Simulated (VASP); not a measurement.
AsS5: single point with PBE

The system is AsS5.

```
As S
1.0
     0.00000    3.73283    3.73283
     3.73283    0.00000    3.73283
     3.73283    3.73283    0.00000
As S
1 5
Direct
  0.00000 0.00000 0.00000
  0.15573 0.61476 0.61476
  0.61476 0.15573 0.61476
  0.25000 0.25000 0.25000
  0.61476 0.61476 0.15573
  0.61476 0.61476 0.61476
```

```yaml
Program: VASP 6.6.1
Task: single point
Functional: PBE
Potentials_or_basis: VASP PAW PBE potentials, release 64 (As, S)
Cutoff: 500 eV
k_mesh: 8 × 8 × 8
Occupations: gaussian, width 0.1 eV
Spin: no spin polarisation
Dipole_correction: no
Further_INCAR_settings: ALGO = Normal; EDIFF = 1e-06; NBANDS = 26
```

The pressure is -0.2 GPa and the largest force is 0.052 eV/Å.

Forces on the atoms (eV/Å):
```
As   0.000  0.000  0.000
S   -0.030  0.030  0.030
S    0.030 -0.030  0.030
S    0.000  0.000  0.000
S    0.030  0.030 -0.030
S   -0.030 -0.030 -0.030
```

Levels at points of the mesh, in eV from the Fermi level:
| k point | band 14 | band 15 | band 16 | band 17 | band 18 | band 19 | band 20 | band 21 | band 22 | band 23 |
| --- | --- | --- | --- | --- | --- | --- | --- | --- | --- | --- |
| (0.00, 0.00, 0.00) | -2.77 | -2.77 | 0.73 | 0.73 | 0.73 | 1.38 | 1.38 | 1.38 | 3.74 | 3.74 |
| (0.50, 0.00, 0.00) | -2.51 | -1.71 | -1.12 | -0.09 | -0.09 | 0.80 | 1.44 | 1.56 | 1.56 | 2.53 |
| (0.50, 0.50, 0.00) | -2.75 | -1.83 | -1.51 | -0.93 | -0.15 | -0.15 | 0.51 | 0.85 | 0.85 | 2.28 |

Wall time 78 s on 1 thread of Intel Xeon 6975P-C, on a shared host, peak memory 0.26 GiB.
